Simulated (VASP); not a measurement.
# Ge (I4_1/amd) in VASP: a series of runs

Ge is run at these levels: LDA; tasks: electric field gradients.

Everything below comes from runs of VASP 6.6.1. Logs are shortened: lines on timing, memory, paths and dates and some standing lists are left out, and cuts for length are marked.

**1. The cell of the first run**

The structure is tetragonal, space group I4_1/amd (No. 141). The conventional cell has a = 4.040 Å, b = 4.040 Å, c = 5.658 Å, α = 90.00°, β = 90.00°, γ = 90.00°. Ge (site symmetry -4m2) has 4 Ge at 2.47 Å within 3.3 Å.

**2. Electric field gradients, LDA (equal xx and yy strain of +1 %)**

The input, INCAR:

```
SYSTEM = Ge
PREC = Accurate ; ENCUT = 410
EDIFF = 1E-8 ; ISMEAR = -1
SIGMA = 0.05 ; LREAL = .FALSE.
LASPH = .TRUE. ; NELM = 120
ALGO = Normal ; ISIF = 2
LWAVE = .FALSE. ; LCHARG = .FALSE.
GGA = CA ; LEFG = .TRUE.
NBANDS = 21 ; GGA_COMPAT = .FALSE.
```

The input, KPOINTS:

```
Automatic mesh
0
G
  10 10 10
  0 0 0
```

The input, POSCAR:

```
Ge
1.0
    0.0000000000      2.8570577000      2.8287700000
    2.8570577000      0.0000000000      2.8287700000
    2.8570577000      2.8570577000      0.0000000000
Ge
2
Direct
    0.5000000000      0.5000000000      0.5000000000
    0.7500000000      0.7500000000      0.7500000000
```

Potentials or basis: VASP PAW LDA potentials, release 64 (Ge_d).

Run with:

```
> cat potpaw_LDA.64/Ge_d/POTCAR > POTCAR
> mpirun -np 1 vasp_std > vasp.out
```

OUTCAR:

```text
SYSTEM = Ge
   PREC = Accurate
   ENCUT = 410
   EDIFF = 1E-8
   ISMEAR = -1
   LREAL = .FALSE.
   LASPH = .TRUE.
   NELM = 120
   ISIF = 2
   GGA = CA

 ion  position               nearest neighbor table
   1  0.500  0.500  0.500-   2 2.47   2 2.47   2 2.47   2 2.47
   2  0.750  0.750  0.750-   1 2.47   1 2.47   1 2.47   1 2.47

  LATTYP: Found a body centered tetragonal cell.
 ALAT       =     4.0404897478
 C/A-ratio  =     1.4002114479

  Lattice vectors:

 A1 = (   0.0000000000,  -2.8570577000,  -2.8287700000)
 A2 = (   0.0000000000,   2.8570577000,  -2.8287700000)
 A3 = (   2.8570577000,   0.0000000000,   2.8287700000)

Analysis of symmetry for initial positions (statically):
=====================================================================
 Subroutine PRICEL returns:
 Original cell was already a primitive cell.

 Routine SETGRP: Setting up the symmetry group for a
 body centered tetragonal supercell.

 Subroutine GETGRP returns: Found 16 space group operations
 (whereof  8 operations were pure point group operations)
 out of a pool of 16 trial point group operations.

The static configuration has the point symmetry D_2d.
 The point group associated with its full space group is D_4h.

Analysis of symmetry for dynamics (positions and initial velocities):
=====================================================================
 Subroutine PRICEL returns:
 Original cell was already a primitive cell.

 Routine SETGRP: Setting up the symmetry group for a
 body centered tetragonal supercell.

 Subroutine GETGRP returns: Found 16 space group operations
 (whereof  8 operations were pure point group operations)
 out of a pool of 16 trial point group operations.

The dynamic configuration has the point symmetry D_2d.
 The point group associated with its full space group is D_4h.

 Subroutine INISYM returns: Found 16 space group operations
 (whereof  8 operations are pure point group operations),
 and found     1 'primitive' translations

----------------------------------------------------------------------------------------

                                     Primitive cell

  volume of cell :      46.1812

  direct lattice vectors                    reciprocal lattice vectors
     0.000000000  2.857057700  2.828770000    -0.175005216  0.175005216  0.176755268
     2.857057700  0.000000000  2.828770000     0.175005216 -0.175005216  0.176755268
     2.857057700  2.857057700  0.000000000     0.175005216  0.175005216 -0.176755268

  length of vectors
     4.020537080  4.020537080  4.040489748     0.304131676  0.304131676  0.304131676

  position of ions in fractional coordinates (direct lattice)
     0.500000000  0.500000000  0.500000000
     0.750000000  0.750000000  0.750000000

  ion indices of the primitive-cell ions
   primitive index   ion index
                 1           1
                 2           2

----------------------------------------------------------------------------------------

 KPOINTS: Automatic mesh

Automatic generation of k-mesh.
 Grid dimensions read from file:
 generate k-points for:   10   10   10

 Generating k-lattice:

  Cartesian coordinates                     Fractional coordinates (reciprocal lattice)
    -0.017500522  0.017500522  0.017675527     0.100000000 -0.000000000  0.000000000
     0.017500522 -0.017500522  0.017675527    -0.000000000  0.100000000  0.000000000
     0.017500522  0.017500522 -0.017675527     0.000000000  0.000000000  0.100000000

  Length of vectors
     0.030413168  0.030413168  0.030413168

  Shift w.r.t. Gamma in fractional coordinates (k-lattice)
     0.000000000  0.000000000  0.000000000

 Subroutine IBZKPT returns following result:
 ===========================================

 Found    102 irreducible k-points:

 Following reciprocal coordinates:
            Coordinates               Weight
  0.000000  0.000000  0.000000      1.000000
  0.100000 -0.000000  0.000000      8.000000
  0.200000 -0.000000  0.000000      8.000000
  0.300000  0.000000  0.000000      8.000000
  0.400000  0.000000  0.000000      8.000000
  0.500000  0.000000  0.000000      4.000000
[... 16 lines left out ...]
  0.300000  0.300000  0.000000      2.000000
  0.400000  0.300000  0.000000      8.000000
 [... further k-points ...]
   k-points           NKPTS =    102   k-points in BZ     NKDIM =    102   number of bands    NBANDS=     21
   number of dos      NEDOS =    301   number of ions     NIONS =      2
   total plane-waves  NPLWV =  21952
   dimension x,y,z NGX =    28 NGY =   28 NGZ =   28
   dimension x,y,z NGXF=    56 NGYF=   56 NGZF=   56
   ions per type =               2
   NGX,Y,Z   is equivalent  to a cutoff of  11.58, 11.58, 11.52 a.u.
   NGXF,Y,Z  is equivalent  to a cutoff of  23.16, 23.16, 23.04 a.u.
 SYSTEM =  Ge
   PREC   = accura    normal or accurate (medium, high low for compatibility)
   ISTART =      0    job   : 0-new  1-cont  2-samecut
   ICHARG =      2    charge: 1-file 2-atom 10-const
   ISPIN  =      1    spin polarized calculation?
   LNONCOLLINEAR =      F non collinear calculations
   LSORBIT =      F    spin-orbit coupling
   LASPH  =      T    aspherical Exc in radial PAW
   ENCUT  =  410.0 eV  30.13 Ry    5.49 a.u.   6.64  6.64  6.67*2*pi/ulx,y,z
   NELM   =    120;   NELMIN=  2; NELMDL= -5     # of ELM steps
   EDIFF  = 0.1E-07   stopping-criterion for ELM
   LREAL  =      F    real-space projection
   EDIFFG = 0.1E-06   stopping-criterion for IOM
   NSW    =      0    number of steps for IOM
   IBRION =     -1    ionic relax: 0-MD 1-quasi-New 2-CG
   NFREE  =      0    steps in history (QN), initial steepest desc. (CG)
   ISIF   =      2    stress and relaxation
   ISYM   =      2    0-nonsym 1-usesym 2-fastsym
   POTIM  = 0.5000    time-step for ionic-motion
   TEBEG  =    0.0;   TEEND  =   0.0 temperature during run
   PSTRESS=    0.0 pullay stress
   NELECT =      28.0000    total number of electrons
   NUPDOWN=      -1.0000    fix difference up-down
   EMIN   =  10.00;   EMAX   =-10.00  energy-range for DOS
   EFERMI =   0.00;   METHOD = LEGACY
   ISMEAR =    -1;   SIGMA  =   0.05  broadening in eV -4-tet -1-fermi 0-gaus
   EFERMI_NEDOS =   21; number of points for ismear=-14 and -15
   IALGO  =     38    algorithm
   IMIX   =      4    mixing-type and parameters
     AMIX     =   0.40;   BMIX     =  1.00
     AMIX_MAG =   1.60;   BMIX_MAG =  1.00
  volume/ion in A,a.u.               =      23.09       155.82
  Fermi-wavevector in a.u.,A,eV,Ry     =   1.385603  2.618411 26.121783  1.919897
  Thomas-Fermi vector in A             =   2.509998
   LORBIT       =      0    0 simple, 1 ext, 2 COOP (PROOUT), +10 PAW based schemes
   GGA     = CA    functional components
   LHFCALC =     F    Hartree Fock is set to
   AEXX    =    0.0000 exact exchange contribution
   IVDW    =     0    specifies the selected vdW correction
   LEPSILON=     F    determine dielectric tensor
   LRPA    =     F    only Hartree local field effects (RPA)
 non-spin polarized calculation
  energy-cutoff  :      410.00
  volume of cell :       46.18
 maximum number of plane-waves:       899
   NGX = 13   NGY = 13   NGZ = 13

 number of electron      27.9999974 magnetization

 Free energy of the ion-electron system (eV)
  ---------------------------------------------------
  ext. energy  EPLUGINS =         0.00000000
  ---------------------------------------------------
  free energy    TOTEN  =       -10.37516786 eV

  energy without entropy =      -10.37421423  energy(sigma->0) =      -10.37469104

 E-fermi :   4.4913     XC(G=0): -10.1958

 val. band max:        4.3339741504   @ k =   0.1000  -0.0000   0.0000
 cond. band min:       4.5070396029   @ k =   0.0000   0.0000   0.0000
 fundamental gap:      0.1730654525
 Fermi energy:         4.4912862787

 k-point     1 :       0.0000    0.0000    0.0000
  band No.  band energies     occupation
      1     -20.3778      2.00000
      2     -20.3756      2.00000
      3     -20.3756      2.00000
      4     -20.3415      2.00000
      5     -20.3408      2.00000
      6     -20.1428      2.00000
[... 13 lines left out ...]
     20      13.9291      0.00000
     21      14.1223      0.00000

 k-point     2 :       0.1000   -0.0000    0.0000
  band No.  band energies     occupation
      1     -20.3824      2.00000
      2     -20.3808      2.00000
      3     -20.3745      2.00000
      4     -20.3341      2.00000
      5     -20.3335      2.00000
      6     -20.1504      2.00000
[... 13 lines left out ...]
     20      13.2127      0.00000
     21      13.3560      0.00000
[... 487 lines left out ...]
      5     -20.2583      2.00000
      6     -20.2430      2.00000
[... 13 lines left out ...]
     20      15.4664      0.00000
     21      15.5076      0.00000

 k-point    24 :       0.4000    0.3000    0.0000
  band No.  band energies     occupation
      1     -20.4067      2.00000
      2     -20.4011      2.00000
      3     -20.3587      2.00000
      4     -20.2813      2.00000
      5     -20.2596      2.00000
      6     -20.2423      2.00000
[... 13 lines left out ...]
     20      15.9517      0.00000
     21      16.2070      0.00000

 [... further k-points ...]
[... 5 lines left out ...]
  --------------------------------------------------------------------------------------
  -------------------------------------------------------------------------------------
  Total       -0.8695862     -0.8695862     -0.6695983      0.0000000      0.0000000      0.0000000
  in kB      -30.1687662    -30.1687662    -23.2305374      0.0000000      0.0000000      0.0000000
  external PRESSURE =     -27.8560233 kB  Pullay stress =       0.0000000 kB

 VOLUME and BASIS-vectors are now :
 -----------------------------------------------------------------------------
  energy-cutoff  :      410.00
  volume of cell :       46.18
      direct lattice vectors                 reciprocal lattice vectors
     0.000000000  2.857057700  2.828770000    -0.175005216  0.175005216  0.176755268
     2.857057700  0.000000000  2.828770000     0.175005216 -0.175005216  0.176755268
     2.857057700  2.857057700  0.000000000     0.175005216  0.175005216 -0.176755268

 POSITION                                       TOTAL-FORCE (eV/Angst)
 -----------------------------------------------------------------------------------
      2.85706      2.85706      2.82877         0.000000      0.000000      0.000000
      4.28559      4.28559      4.24315        -0.000000     -0.000000      0.000000
 -----------------------------------------------------------------------------------
    total drift:                                0.000000      0.000000      0.000000

  FREE ENERGIE OF THE ION-ELECTRON SYSTEM (eV)
  ---------------------------------------------------
  free  energy   TOTEN  =       -10.3751678562 eV

  energy  without entropy=      -10.3742142331  energy(sigma->0) =      -10.37469104

 Electric field gradients (V/A^2)
---------------------------------------------------------------------
 ion       V_xx      V_yy      V_zz      V_xy      V_xz      V_yz
---------------------------------------------------------------------
   1      -0.288    -0.288     0.576    -0.004    -0.005    -0.005
   2      -0.288    -0.288     0.576    -0.004    -0.005    -0.005
---------------------------------------------------------------------

 Electric field gradients after diagonalization (V/A^2)
 (convention: |V_zz| > |V_xx| > |V_yy|)
----------------------------------------------------------------------
 ion       V_xx      V_yy      V_zz     asymmetry (V_yy - V_xx)/ V_zz
----------------------------------------------------------------------
   1      -0.292    -0.284     0.576       0.014
   2      -0.292    -0.284     0.576       0.014
----------------------------------------------------------------------

           NMR quadrupolar parameters

 Cq : quadrupolar parameter    Cq=e*Q*V_zz/h
 eta: asymmetry parameters     (V_yy - V_xx)/ V_zz
 Q  : nuclear electric quadrupole moment in mb (millibarn)
----------------------------------------------------------------------
 ion       Cq(MHz)       eta       Q (mb)
----------------------------------------------------------------------
   1       0.001       0.014       1.000
   2       0.001       0.014       1.000
----------------------------------------------------------------------
```

It took 62 s on 1 thread of Intel Xeon (Emerald Rapids), shared host; peak memory 0.17 GiB.

What came out:

| Property | Result |
| --- | --- |
| Free energy | -10.3752 eV |
| Pressure | -2.8 GPa |
| Band gap on the k mesh | 0.03 eV (least direct gap 0.07 eV) |
| Largest electric field gradient by atom | Ge +0.6 V/Å² |

Levels at points of the mesh, in eV from the valence-band top:
```
           k point  band 11  band 12  band 13  band 14  band 15  band 16  band 17  band 18
(0.00, 0.00, 0.00)   -12.63    -0.30     0.00     0.00     0.07     2.51     2.56     2.56
(0.50, 0.00, 0.00)   -10.59    -7.52    -1.39    -1.31     0.03     3.70     3.76     6.98
(0.50, 0.50, 0.00)    -8.80    -8.80    -3.03    -3.03     0.66     0.66     9.28     9.28
(0.50, 0.00, 0.50)    -8.84    -8.84    -2.96    -2.96     0.74     0.74     9.26     9.26
```

Electric field gradients, principal values (V/Å²):
| atom | least | middle | greatest (by size) |
| --- | --- | --- | --- |
| 1 Ge | -0.284 | -0.292 | 0.576 |
| 2 Ge | -0.284 | -0.292 | 0.576 |

Caveat: the cell differs from its parent crystal (equal xx and yy strain of +1 %); the smearing spreads over this small gap; without QUAD_EFG the Cq values of the log hold for a quadrupole moment of 1 mb, not for the nuclei. A k mesh can miss the band edges.

(Part 1 of 2 ends here.)

The gap in the log of VASP goes by the Fermi energy; the results here count the filled bands.